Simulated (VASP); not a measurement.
# ZrTeSe in VASP: single point with HSE06

Aim: the single point of ZrTeSe with HSE06.

All numbers are computed with VASP 6.6.1; they aren't measurements. Logs are shortened: lines on timing, memory, paths and dates and some standing lists are left out, and cuts for length are marked.

## Step 1: The cell of the first run

The cell holds a slab with vacuum, 3 atoms: a = 3.827 Å, b = 3.827 Å, c = 31.629 Å, α = 90.00°, β = 90.00°, γ = 120.00°.

## Step 2: Single point, HSE06

POSCAR reads:

```
ZrTeSe
1.0
    3.8274348673      0.0000000000      0.0000000000
   -1.9137174337      3.3146558264      0.0000000000
    0.0000000000      0.0000000000     31.6293141208
Zr Se Te
1 1 1
Direct
    0.3333333333      0.6666666667      0.2886784339
    0.6666666667      0.3333333333      0.3378524803
    0.6666666667      0.3333333333      0.2271075776
```

INCAR.step1 reads:

```
SYSTEM = ZrTeSe
PREC = Accurate ; ENCUT = 520
EDIFF = 1E-5 ; ISMEAR = 0
SIGMA = 0.01 ; LREAL = .False.
LASPH = .True. ; NELM = 100
ALGO = Normal ; ISIF = 2
LWAVE = .True. ; LCHARG = .False.
LDIPOL = .True. ; IDIPOL = 3
DIPOL = 0.5 0.5 0.285 ; NBANDS = 19
GGA = PE
```

INCAR.step2 reads:

```
SYSTEM = ZrTeSe
PREC = Accurate ; ENCUT = 520
EDIFF = 1E-6 ; ISMEAR = 0
SIGMA = 0.01 ; LREAL = .False.
LASPH = .True. ; NELM = 100
ALGO = Normal ; ISIF = 2
LWAVE = .False. ; LCHARG = .False.
LDIPOL = .True. ; IDIPOL = 3
DIPOL = 0.5 0.5 0.285 ; GGA = PE
LHFCALC = .True. ; HFSCREEN = 0.2079
PRECFOCK = Normal ; NBANDS = 19
ISTART = 1
```

KPOINTS reads:

```
Automatic mesh
0
Gamma
  6 6 1
  0 0 0
```

Potentials or basis: VASP PAW PBE potentials, release 64 (Zr_sv, Se, Te).

On the command line:

```
$ cat potpaw_PBE.64/Zr_sv/POTCAR potpaw_PBE.64/Se/POTCAR potpaw_PBE.64/Te/POTCAR > POTCAR
$ cp INCAR.step1 INCAR
$ mpirun -np 1 vasp_std > vasp.out
$ cp INCAR.step2 INCAR
$ mpirun -np 1 vasp_std > vasp.out
```

OUTCAR:

```text
SYSTEM = ZrTeSe
   PREC = Accurate
   ENCUT = 520
   EDIFF = 1E-6
   ISMEAR = 0
   LREAL = .False.
   LASPH = .True.
   NELM = 100
   ISIF = 2
   GGA = PE
   LHFCALC = .True.
   HFSCREEN = 0.2079
   PRECFOCK = Normal
   ISTART = 1

 ion  position               nearest neighbor table
   1  0.333  0.667  0.289-   2 2.70   2 2.70   2 2.70   3 2.95   3 2.95   3 2.95
   2  0.667  0.333  0.338-   1 2.70   1 2.70   1 2.70
   3  0.667  0.333  0.227-   1 2.95   1 2.95   1 2.95

  LATTYP: Found a hexagonal cell.
 ALAT       =     3.8274348673
 C/A-ratio  =     8.2638412455

  Lattice vectors:

 A1 = (   3.8274348673,   0.0000000000,   0.0000000000)
 A2 = (  -1.9137174337,   3.3146558264,   0.0000000000)
 A3 = (   0.0000000000,   0.0000000000,  31.6293141208)

Analysis of symmetry for initial positions (statically):
=====================================================================
 Subroutine PRICEL returns:
 Original cell was already a primitive cell.

 Routine SETGRP: Setting up the symmetry group for a
 hexagonal supercell.

 Subroutine GETGRP returns: Found  6 space group operations
 (whereof  6 operations were pure point group operations)
 out of a pool of 24 trial point group operations.

The static configuration has the point symmetry C_3v.

Analysis of symmetry for dynamics (positions and initial velocities):
=====================================================================
 Subroutine PRICEL returns:
 Original cell was already a primitive cell.

 Routine SETGRP: Setting up the symmetry group for a
 hexagonal supercell.

 Subroutine GETGRP returns: Found  6 space group operations
 (whereof  6 operations were pure point group operations)
 out of a pool of 24 trial point group operations.

The dynamic configuration has the point symmetry C_3v.

 Subroutine INISYM returns: Found  6 space group operations
 (whereof  6 operations are pure point group operations),
 and found     1 'primitive' translations

----------------------------------------------------------------------------------------

                                     Primitive cell

  volume of cell :     401.2694

  direct lattice vectors                    reciprocal lattice vectors
     3.827434867  0.000000000  0.000000000     0.261271592  0.150845224  0.000000000
    -1.913717434  3.314655826  0.000000000     0.000000000  0.301690448  0.000000000
     0.000000000  0.000000000 31.629314121     0.000000000  0.000000000  0.031616240

  length of vectors
     3.827434867  3.827434867 31.629314121     0.301690448  0.301690448  0.031616240

  position of ions in fractional coordinates (direct lattice)
     0.333333333  0.666666667  0.288678434
     0.666666667  0.333333333  0.337852480
     0.666666667  0.333333333  0.227107578

  ion indices of the primitive-cell ions
   primitive index   ion index
                 1           1
                 2           2
                 3           3

----------------------------------------------------------------------------------------

 KPOINTS: Automatic mesh

Automatic generation of k-mesh.
 Grid dimensions read from file:
 generate k-points for:    6    6    1

 Generating k-lattice:

  Cartesian coordinates                     Fractional coordinates (reciprocal lattice)
     0.043545265  0.025140871  0.000000000     0.166666667  0.000000000  0.000000000
     0.000000000  0.050281741  0.000000000     0.000000000  0.166666667  0.000000000
     0.000000000  0.000000000  0.031616240     0.000000000  0.000000000  1.000000000

  Length of vectors
     0.050281741  0.050281741  0.031616240

  Shift w.r.t. Gamma in fractional coordinates (k-lattice)
     0.000000000  0.000000000  0.000000000

 Subroutine IBZKPT returns following result:
 ===========================================

 Found      7 irreducible k-points:

 Following reciprocal coordinates:
            Coordinates               Weight
  0.000000  0.000000  0.000000      1.000000
  0.166667 -0.000000  0.000000      6.000000
  0.333333 -0.000000  0.000000      6.000000
  0.500000 -0.000000  0.000000      3.000000
  0.166667  0.166667  0.000000      6.000000
  0.333333  0.166667  0.000000     12.000000
  0.333333  0.333333  0.000000      2.000000
   k-points           NKPTS =      7   k-points in BZ     NKDIM =     36   number of bands    NBANDS=     19
   number of dos      NEDOS =    301   number of ions     NIONS =      3
   total plane-waves  NPLWV = 188160
   dimension x,y,z NGX =    28 NGY =   28 NGZ =  240
   dimension x,y,z NGXF=    56 NGYF=   56 NGZF=  480
   ions per type =               1   1   1
   NGX,Y,Z   is equivalent  to a cutoff of  12.16, 12.16, 12.61 a.u.
   NGXF,Y,Z  is equivalent  to a cutoff of  24.32, 24.32, 25.23 a.u.
 SYSTEM =  ZrTeSe
   PREC   = accura    normal or accurate (medium, high low for compatibility)
   ISTART =      1    job   : 0-new  1-cont  2-samecut
   ICHARG =      0    charge: 1-file 2-atom 10-const
   ISPIN  =      1    spin polarized calculation?
   LNONCOLLINEAR =      F non collinear calculations
   LSORBIT =      F    spin-orbit coupling
   LASPH  =      T    aspherical Exc in radial PAW
   ENCUT  =  520.0 eV  38.22 Ry    6.18 a.u.   7.12  7.12 58.81*2*pi/ulx,y,z
   NELM   =    100;   NELMIN=  2; NELMDL=  0     # of ELM steps
   EDIFF  = 0.1E-05   stopping-criterion for ELM
   LREAL  =      F    real-space projection
   EDIFFG = 0.1E-04   stopping-criterion for IOM
   NSW    =      0    number of steps for IOM
   IBRION =     -1    ionic relax: 0-MD 1-quasi-New 2-CG
   NFREE  =      0    steps in history (QN), initial steepest desc. (CG)
   ISIF   =      2    stress and relaxation
   ISYM   =      3    0-nonsym 1-usesym 2-fastsym
   POTIM  = 0.5000    time-step for ionic-motion
   TEBEG  =    0.0;   TEEND  =   0.0 temperature during run
   PSTRESS=    0.0 pullay stress
   NELECT =      24.0000    total number of electrons
   NUPDOWN=      -1.0000    fix difference up-down
   EMIN   =  10.00;   EMAX   =-10.00  energy-range for DOS
   EFERMI =   0.00;   METHOD = LEGACY
   ISMEAR =     0;   SIGMA  =   0.01  broadening in eV -4-tet -1-fermi 0-gaus
   EFERMI_NEDOS =   21; number of points for ismear=-14 and -15
   IALGO  =     38    algorithm
   IMIX   =      1    mixing-type and parameters
     AMIX     =   0.40;   BMIX     =  1.00
     AMIX_MAG =   1.60;   BMIX_MAG =  1.00
  volume/ion in A,a.u.               =     133.76       902.63
  Fermi-wavevector in a.u.,A,eV,Ry     =   0.640226  1.209852  5.576881  0.409889
  Thomas-Fermi vector in A             =   1.706163
   LORBIT       =      0    0 simple, 1 ext, 2 COOP (PROOUT), +10 PAW based schemes
   GGA     = PE    functional components
   LHFCALC =     T    Hartree Fock is set to
   PRECFOCK=normal    Normal, Fast or Accurate (Low or Medium for compatibility)
   ENCUT4O =  -1.0   cutoff for four orbital integrals eV
   NKREDX  =     1    reduce k-point grid by
   NKREDY  =     1    reduce k-point grid by
   NKREDZ  =     1    reduce k-point grid by
   AEXX    =    0.2500 exact exchange contribution
   HFSCREEN=    0.2079 screening length (either q_TF or 0.3 A-1)
   HFSCREENC=   0.2079 screening length for correlation (either q_TF or 0.3 A-1)
   ENCUTFOCK=  -1.0 apply spherical cutoff to Coloumb kernel
   IVDW    =     0    specifies the selected vdW correction
   LEPSILON=     F    determine dielectric tensor
   LRPA    =     F    only Hartree local field effects (RPA)
 non-spin polarized calculation
 Gauss-broadening in eV      SIGMA  =   0.01
  energy-cutoff  :      520.00
  volume of cell :      401.27
 maximum number of plane-waves:     10881
  NGX = 24; NGY = 24; NGZ =192

 number of electron      24.0000001 magnetization

 dipolmoment           0.000000      0.000000     -0.009849 electrons x Angstroem

 Free energy of the ion-electron system (eV)
  ---------------------------------------------------
  ext. energy  EPLUGINS =         0.00000000
  ---------------------------------------------------
  free energy    TOTEN  =       -21.76060658 eV

  energy without entropy =      -21.76060658  energy(sigma->0) =      -21.76060658

 E-fermi :  -3.7420     XC(G=0):  -1.9302

 val. band max:       -3.8793115315   @ k =   0.0000   0.0000   0.0000
 cond. band min:      -2.8160924335   @ k =   0.5000  -0.0000   0.0000
 fundamental gap:      1.0632190980
 Fermi energy:        -3.7420346507

 k-point     1 :       0.0000    0.0000    0.0000
  band No.  band energies     occupation
      1     -56.4867      2.00000
      2     -33.0820      2.00000
      3     -33.0701      2.00000
      4     -33.0701      2.00000
      5     -17.7848      2.00000
      6     -15.4356      2.00000
      7      -8.2163      2.00000
      8      -5.9152      2.00000
      9      -5.9152      2.00000
     10      -4.7767      2.00000
     11      -3.8793      2.00000
     12      -3.8793      2.00000
     13      -1.3718      0.00000
     14      -0.0511      0.00000
     15      -0.0511      0.00000
     16       0.3437      0.00000
     17       0.3437      0.00000
     18       0.8355      0.00000
     19       2.0634      0.00000

 k-point     2 :       0.1667   -0.0000    0.0000
  band No.  band energies     occupation
      1     -56.4837      2.00000
      2     -33.1184      2.00000
      3     -33.0809      2.00000
      4     -33.0705      2.00000
      5     -17.6156      2.00000
      6     -15.2316      2.00000
      7      -7.8992      2.00000
      8      -6.6783      2.00000
      9      -5.8942      2.00000
     10      -5.1584      2.00000
     11      -4.3523      2.00000
     12      -4.1590      2.00000
     13      -1.8954      0.00000
     14      -0.4050      0.00000
     15       0.0273      0.00000
     16       0.1468      0.00000
     17       0.5315      0.00000
     18       1.9900      0.00000
     19       2.4825      0.00000

 k-point     3 :       0.3333   -0.0000    0.0000
  band No.  band energies     occupation
      1     -56.4776      2.00000
      2     -33.2124      2.00000
      3     -33.1024      2.00000
      4     -33.0485      2.00000
      5     -17.2758      2.00000
      6     -14.7192      2.00000
      7      -7.9197      2.00000
      8      -7.1562      2.00000
      9      -6.6494      2.00000
     10      -6.0590      2.00000
     11      -4.5892      2.00000
     12      -4.3071      2.00000
     13      -2.7317      0.00000
     14      -0.1796      0.00000
     15      -0.1203      0.00000
     16       0.6294      0.00000
     17       1.2863      0.00000
     18       2.8083      0.00000
     19       3.3998      0.00000

 k-point     4 :       0.5000   -0.0000    0.0000
  band No.  band energies     occupation
      1     -56.4746      2.00000
      2     -33.2587      2.00000
      3     -33.1130      2.00000
      4     -33.0373      2.00000
      5     -17.1051      2.00000
      6     -14.3828      2.00000
      7      -8.4633      2.00000
      8      -7.3746      2.00000
      9      -6.8807      2.00000
     10      -6.2094      2.00000
     11      -4.6295      2.00000
     12      -4.2778      2.00000
     13      -2.8161      0.00000
     14      -0.0800      0.00000
     15       0.2625      0.00000
     16       0.6915      0.00000
     17       1.5152      0.00000
     18       2.0358      0.00000
     19       3.7425      0.00000

 k-point     5 :       0.1667    0.1667    0.0000
  band No.  band energies     occupation
      1     -56.4791      2.00000
      2     -33.1808      2.00000
      3     -33.1055      2.00000
      4     -33.0540      2.00000
      5     -17.3613      2.00000
      6     -14.8652      2.00000
      7      -7.5303      2.00000
      8      -7.3081      2.00000
      9      -6.3324      2.00000
     10      -5.9260      2.00000
     11      -4.9040      2.00000
     12      -4.2515      2.00000
     13      -2.4627      0.00000
     14      -0.5088      0.00000
     15      -0.0601      0.00000
     16       0.3049      0.00000
     17       1.2915      0.00000
     18       2.8759      0.00000
     19       3.1934      0.00000

 k-point     6 :       0.3333    0.1667    0.0000
  band No.  band energies     occupation
      1     -56.4746      2.00000
      2     -33.2366      2.00000
      3     -33.1357      2.00000
      4     -33.0375      2.00000
      5     -17.1067      2.00000
      6     -14.3928      2.00000
      7      -8.0711      2.00000
      8      -7.3303      2.00000
      9      -6.8914      2.00000
     10      -6.2605      2.00000
     11      -5.3268      2.00000
     12      -4.6044      2.00000
     13      -2.4981      0.00000
     14      -0.1828      0.00000
     15       0.1639      0.00000
     16       0.7553      0.00000
     17       1.3134      0.00000
     18       2.8855      0.00000
     19       4.0524      0.00000

 k-point     7 :       0.3333    0.3333    0.0000
  band No.  band energies     occupation
      1     -56.4731      2.00000
      2     -33.2230      2.00000
      3     -33.1782      2.00000
      4     -33.0321      2.00000
      5     -17.0232      2.00000
      6     -14.2110      2.00000
      7      -7.8022      2.00000
      8      -7.4527      2.00000
      9      -6.8550      2.00000
     10      -6.7349      2.00000
     11      -6.0056      2.00000
     12      -4.7694      2.00000
     13      -2.0864      0.00000
     14      -0.7353      0.00000
     15       0.6156      0.00000
     16       0.9143      0.00000
     17       1.5658      0.00000
     18       3.0531      0.00000
     19       3.2261      0.00000

------------------------ aborting loop because EDIFF is reached ----------------------------------------

 vacuum level on the upper side and lower side of the slab       (xc-potential included)        -0.067         0.071

  FORCE on cell =-STRESS in cart. coord.  units (eV):
  Direction    XX          YY          ZZ          XY          YZ          ZX
  --------------------------------------------------------------------------------------
  -------------------------------------------------------------------------------------
  Total       -0.4922957     -0.4922957     -0.6095757      0.0000000      0.0000000      0.0000000
  in kB       -1.9656249     -1.9656249     -2.4338969      0.0000000      0.0000000      0.0000000
  external PRESSURE =      -2.1217155 kB  Pullay stress =       0.0000000 kB

 VOLUME and BASIS-vectors are now :
 -----------------------------------------------------------------------------
  energy-cutoff  :      520.00
  volume of cell :      401.27
      direct lattice vectors                 reciprocal lattice vectors
     3.827434867  0.000000000  0.000000000     0.261271592  0.150845224  0.000000000
    -1.913717434  3.314655826  0.000000000     0.000000000  0.301690448  0.000000000
     0.000000000  0.000000000 31.629314121     0.000000000  0.000000000  0.031616240

 POSITION                                       TOTAL-FORCE (eV/Angst)
 -----------------------------------------------------------------------------------
     -0.00000      2.20977      9.13070         0.000000     -0.000000     -0.121313
      1.91372      1.10489     10.68604        -0.000000      0.000000     -0.096012
      1.91372      1.10489      7.18326        -0.000000      0.000000      0.217325
 -----------------------------------------------------------------------------------
    total drift:                               -0.000000      0.000000     -0.000023

  FREE ENERGIE OF THE ION-ELECTRON SYSTEM (eV)
  ---------------------------------------------------
  free  energy   TOTEN  =       -21.7606065841 eV

  energy  without entropy=      -21.7606065841  energy(sigma->0) =      -21.76060658

 vacuum level on the upper side and lower side of the slab         2.191         2.331
```

Run time: 1.9 h. Hardware: 1 thread of Oxide Virtual Turin-like, shared host; peak memory 0.67 GiB.

What came out:

```
Free energy            : -21.7606 eV
Largest force          : 0.217 eV/Å
Band gap on the k mesh : 1.06 eV (least direct gap 1.46 eV)
```

Forces on the atoms (eV/Å):
```
Zr   0.000  0.000 -0.121
Se   0.000  0.000 -0.096
Te   0.000  0.000  0.217
```

Caveat: the PAW data sets were made with another functional, which shifts forces and pressure a little; spin-orbit coupling is left out, which moves the levels of the heavy elements.
